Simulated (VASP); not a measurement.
CuAu3: single point with PBEsol

The system is CuAu3.

```
Cu Au
1.0
     3.98000    0.00000    0.00000
     0.00000    3.98000    0.00000
     0.00000    0.00000    3.98000
Cu Au
1 3
Direct
  0.00000 0.00000 0.00000
  0.00000 0.50000 0.50000
  0.50000 0.00000 0.50000
  0.50000 0.50000 0.00000
```

```
Program             : VASP 6.6.1
Task                : single point
Functional          : PBEsol
Potentials or basis : VASP PAW PBE potentials, release 64 (Cu, Au)
Cutoff              : 600 eV
k mesh              : 8 × 8 × 8
Occupations         : gaussian, width 0.05 eV
Spin                : no spin polarisation
```

- Pressure: -0.6 GPa
- Band gap on the k mesh: zero (bands 22 and 23 overlap by 2.15 eV)

Levels at points of the mesh, in eV from the Fermi level:
```csv
k point,band 18,band 19,band 20,band 21,band 22,band 23,band 24,band 25,band 26,band 27
"(0.00, 0.00, 0.00)",-1.57,-1.49,-1.49,-1.49,0.92,0.92,0.92,5.90,5.90,6.75
"(0.50, 0.00, 0.00)",-2.31,-2.15,-1.94,-1.57,-1.49,5.19,5.55,5.87,5.87,6.38
"(0.50, 0.50, 0.00)",-2.20,-2.19,-2.19,-0.78,-0.22,-0.10,-0.10,8.30,8.86,9.11
"(0.50, 0.50, 0.50)",-1.68,-1.64,-1.64,-1.20,-1.13,-1.13,-1.13,2.96,2.96,2.96
```

Wall time 92 s on 1 thread of Intel(R) Xeon(R) Processor (Emerald Rapids), with other jobs on the host, peak memory 0.22 GiB.

Caveat: the PAW data sets were made with another functional, which shifts forces and pressure a little; spin-orbit coupling is left out, which moves the levels of the heavy elements.
